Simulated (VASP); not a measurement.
Input of a VASP 6.6.1 run:

INCAR

```
SYSTEM = HfO2
ALGO = Normal
DIPOL = 0.5 0.5 0.500
EDIFF = 1E-6
ENCUT = 520
GGA = PE
GGA_COMPAT = .FALSE.
IDIPOL = 3
ISIF = 2
ISMEAR = 0
IVDW = 12
LASPH = .TRUE.
LCHARG = .FALSE.
LDIPOL = .TRUE.
LREAL = .FALSE.
LWAVE = .FALSE.
NBANDS = 18
NELM = 120
NELMDL = -8
PREC = Accurate
SIGMA = 0.02
```

File KPOINTS:

```
k-points
0
G
  9 9 1
  0 0 0
```

Contents of POSCAR:

```
HfO2
1.0
    3.2429183019      0.0000000000      0.0000000000
   -1.6214591509      2.8084496318      0.0000000000
    0.0000000000      0.0000000000     32.0000000000
Hf O
1 2
Direct
    0.0000000000      0.0000000000      0.5000000000
    0.3333333333      0.6666666667      0.5304231442
    0.6666666667      0.3333333333      0.4695768558
```

Potentials or basis: VASP PAW PBE potentials, release 64 (Hf_pv, O).

The run is started by

```bash
$ cat potpaw_PBE.64/Hf_pv/POTCAR potpaw_PBE.64/O/POTCAR > POTCAR
$ mpirun -np 1 vasp_std > vasp.out
```

Problem. Estimate the dispersion energy per atom.

Solution. -0.107 eV.

Problem. Estimate the band gap on the k mesh.

Solution. 4.88 eV, indirect (least direct gap 5.08 eV).

Problem. Predict the largest force.

Solution. 0.208 eV/Å.

Forces in eV/Å, atoms in the order of the input:
```
Hf   0.000  0.000  0.000
O    0.000  0.000 -0.208
O    0.000  0.000  0.208
```

Caveat: spin-orbit coupling is left out, which moves the levels of the heavy elements.

The PBE+D3(BJ) single point behind this (3 atoms in its input) took 48 s of wall time on one MPI rank of Intel Xeon 6975P-C (Granite Rapids). The host was shared with other jobs.
